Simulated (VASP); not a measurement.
Set up this calculation in VASP 6.6.1, as the native input.

```yaml
Task: single point
Functional: PBEsol
Potentials_or_basis: VASP PAW PBE potentials, release 64 (W_sv, N)
Cutoff: 520 eV
k_mesh: 18 × 18 × 4
Occupations: gaussian, width 0.15 eV
Spin: no spin polarisation
Dipole_correction: no
Further_INCAR_settings: ALGO = Normal; EDIFF = 1e-07; NBANDS = 60
```

The structure of W2N lies in POSCAR:

```
W2N
1.0
    2.7324027009      0.0000000000      0.0000000000
   -1.3662013505      2.3663301524      0.0000000000
    0.0000000000      0.0000000000     17.4516839941
W N
6 3
Direct
    0.0000000000      0.0000000000      0.0759303586
    0.0000000000      0.0000000000      0.9240696414
    0.3333333333      0.6666666667      0.2625177094
    0.6666666667      0.3333333333      0.7374822906
    0.3333333333      0.6666666667      0.4176067748
    0.6666666667      0.3333333333      0.5823932252
    0.0000000000      0.0000000000      0.5000000000
    0.3333333333      0.6666666667      0.1506839328
    0.6666666667      0.3333333333      0.8493160672
```

This cell differs from its parent crystal: strain -0.025 along x and y, +0.000 along z.

These files were run (other wordings do the same):

INCAR

```
SYSTEM = W2N
  PREC = Accurate
  ENCUT = 520
  EDIFF = 1E-7
  ISMEAR = 0
  SIGMA = 0.15
  LREAL = .FALSE.
  LASPH = .TRUE.
  NELM = 100
  ALGO = Normal
  ISIF = 2
  LWAVE = .FALSE.
  LCHARG = .FALSE.
  GGA = PS
  NBANDS = 60
```

KPOINTS

```
regular mesh
0
G
  18 18 4
  0 0 0
```

Potentials or basis: VASP PAW PBE potentials, release 64 (W_sv, N).

Launch:

```sh
$ cat potpaw_PBE.64/W_sv/POTCAR potpaw_PBE.64/N/POTCAR > POTCAR
$ mpirun -np 1 vasp_std > vasp.out
```

Results of the run:

```yaml
Pressure: 18.2 GPa
Largest_force: 0.653 eV/Å
Band_gap_on_the_k_mesh: zero (an odd number of electrons rules out a gap without spin polarisation)
```

Caveat: the cell differs from its parent crystal (strain -0.025 along x and y, +0.000 along z); the stress differs along the axes, from 12 to 21 GPa; the PAW data sets were made with another functional, which shifts forces and pressure a little; spin-orbit coupling is left out, which moves the levels of the heavy elements.

It took 16 min on 1 thread of Intel(R) Xeon(R) 6975P-C (Granite Rapids) (shared host), peak memory 0.71 GiB.
